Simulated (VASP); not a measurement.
Set up this calculation in VASP 6.6.1, as the native input.

| Quantity | Value |
| --- | --- |
| Task | single point |
| Functional | PBE |
| Potentials or basis | VASP PAW PBE potentials, release 64 (Sc_sv, Ga_d, N) |
| Cutoff | 600 eV |
| k mesh | 3 × 3 × 3 |
| Occupations | gaussian, width 0.15 eV |
| Spin | no spin polarisation |
| Dipole correction | no |
| Further INCAR settings | ALGO = Normal; EDIFF = 1e-06; NBANDS = 48 |

The structure of Sc2Ga3N3 lies in POSCAR:

```
Sc2Ga3N3
1.0
   -2.3388201336      2.3388201336      4.9528027132
    2.3388201336     -2.3388201336      4.9528027132
    2.3388201336      2.3388201336     -4.9528027132
Sc Ga N
2 3 3
Direct
    0.2898483323      0.2898483323      0.0000000000
    0.7101516677      0.7101516677      0.0000000000
    0.0000000000      0.0000000000      0.0000000000
    0.5000000000      0.0000000000      0.5000000000
    0.0000000000      0.5000000000      0.5000000000
    0.7500000000      0.2500000000      0.5000000000
    0.2500000000      0.7500000000      0.5000000000
    0.5000000000      0.5000000000      0.0000000000
```

The cell was generated, and may not be a known phase.

The input as run:

INCAR

```
ALGO     = Normal         # electronic algorithm
EDIFF    = 1E-6           # SCF threshold, eV
ENCUT    = 600            # plane-wave cutoff, eV
GGA      = PE             # functional
GGA_COMPAT= F            
ISIF     = 2              # what is computed and relaxed
ISMEAR   = 0              # smearing method
LASPH    = T              # aspherical terms in the spheres
LCHARG   = F              # write CHGCAR
LREAL    = F              # projectors in reciprocal space
LWAVE    = F              # write WAVECAR
NBANDS   = 48             # bands
NELM     = 120            # most SCF steps
PREC     = Accurate       # precision mode
SIGMA    = 0.15           # smearing width, eV
```

KPOINTS

```
k-points
0
Gamma
  3 3 3
```

Potentials or basis: VASP PAW PBE potentials, release 64 (Sc_sv, Ga_d, N).

The run is started by

```bash
$ cat potpaw_PBE.64/Sc_sv/POTCAR potpaw_PBE.64/Ga_d/POTCAR potpaw_PBE.64/N/POTCAR > POTCAR
$ mpirun -np 1 vasp_std > vasp.out
```

Results of the run:

```
Pressure               : 0.3 GPa
Largest force          : 0.046 eV/Å
Band gap on the k mesh : zero (bands 38 and 39 overlap by 0.67 eV)
```

Caveat: the k points lie up to 0.50 Å⁻¹ apart, too coarse for converged energies and pressures of a metal.

Wall time 66 s on 1 thread of Intel(R) Xeon(R) Processor (Emerald Rapids), on a shared host, peak memory 0.33 GiB.
